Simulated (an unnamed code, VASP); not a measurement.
CsCl: VASP beside the unnamed code

```
Cs Cl
1.0
     0.00000    3.79080    3.51000
     3.79080    0.00000    3.51000
     3.79080    3.79080    0.00000
Cs Cl
1 1
Direct
  0.00000 0.00000 0.00000
  0.50000 0.50000 0.50000
```

Change from the starting cell: strain +0.080 along x and y, +0.000 along z, atoms carried along.

Alike in both runs: task single point; functional PBEsol; k mesh 6 × 6 × 6; occupations gaussian, width 0.05 eV; no spin polarisation.

|  | VASP | unnamed code |
| --- | --- | --- |
| version | VASP 6.6.1 | unnamed code |
| potentials or method | VASP PAW PBE potentials, release 64 (Cs_sv, Cl), cutoff 500 eV | scalar-relativistic, plane waves, PAW |
| valence electrons in the cell | 16 | 16 |

VASP gave:

| Quantity | Value |
| --- | --- |
| gap on the k mesh at the Fermi level (eV) | 4.33 |
| least direct gap on the mesh (eV) | 4.33 |
| pressure (GPa) | -1.6 |
| traceless stress, the component that is largest in VASP (GPa) | 0.40 |

Q: Which values does the unnamed code return?

A: gap on the k mesh at the Fermi level (eV): 4.34; least direct gap on the mesh (eV): 4.34; pressure (GPa): -1.6; traceless stress, the component that is largest in VASP (GPa): 0.37.

VASP's potentials were made for PBE, not for PBEsol. With one functional, cell and mesh, what is left measures potentials, basis and numerics.

Neither program's run includes spin-orbit coupling.
